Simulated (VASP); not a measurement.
Write the native input for VASP 6.6.1 that does the following.

```
Task                   : single point
Functional             : PBE
Potentials or basis    : VASP PAW PBE potentials, release 64 (K_sv, Br)
Cutoff                 : 520 eV
k mesh                 : 12 × 12 × 6
Occupations            : gaussian, width 0.1 eV
Spin                   : no spin polarisation
Dipole correction      : no
Further INCAR settings : ALGO = Normal; EDIFF = 1e-06; NBANDS = 23
```

The structure of KBr3 lies in POSCAR:

```
KBr3
1.0
    4.3013811384      0.0000000000      0.0000000000
    0.0000000000      4.3013811384      0.0000000000
    0.0000000000      0.0000000000      8.4428458651
K Br
1 3
Direct
    0.0000000000      0.0000000000      0.0000000000
    0.5000000000      0.5000000000      0.0000000000
    0.0000000000      0.5000000000      0.5000000000
    0.5000000000      0.0000000000      0.5000000000
```

The cell was generated, and may not be a known phase.

The input as run:

INCAR

```
PREC = Accurate
ENCUT = 520
EDIFF = 1E-6
ISMEAR = 0
SIGMA = 0.1
LREAL = False
LASPH = True
NELM = 60
ALGO = Normal
ISIF = 2
LWAVE = False
LCHARG = True
GGA = PE
LELF = True
LVHAR = True
NBANDS = 23
```

KPOINTS

```
regular mesh
0
Gamma
  12 12 6
```

Potentials or basis: VASP PAW PBE potentials, release 64 (K_sv, Br).

Launch:

```bash
$ cat potpaw_PBE.64/K_sv/POTCAR potpaw_PBE.64/Br/POTCAR > POTCAR
$ mpirun -np 1 vasp_std > vasp.out
```

Results of the run:

```
Pressure               : 0.0 GPa
Band gap on the k mesh : zero (bands 15 and 16 overlap by 1.53 eV)
```

It took 2.6 min on 1 thread of Intel(R) Xeon(R) 6975P-C (Granite Rapids) (shared host), peak memory 0.48 GiB.
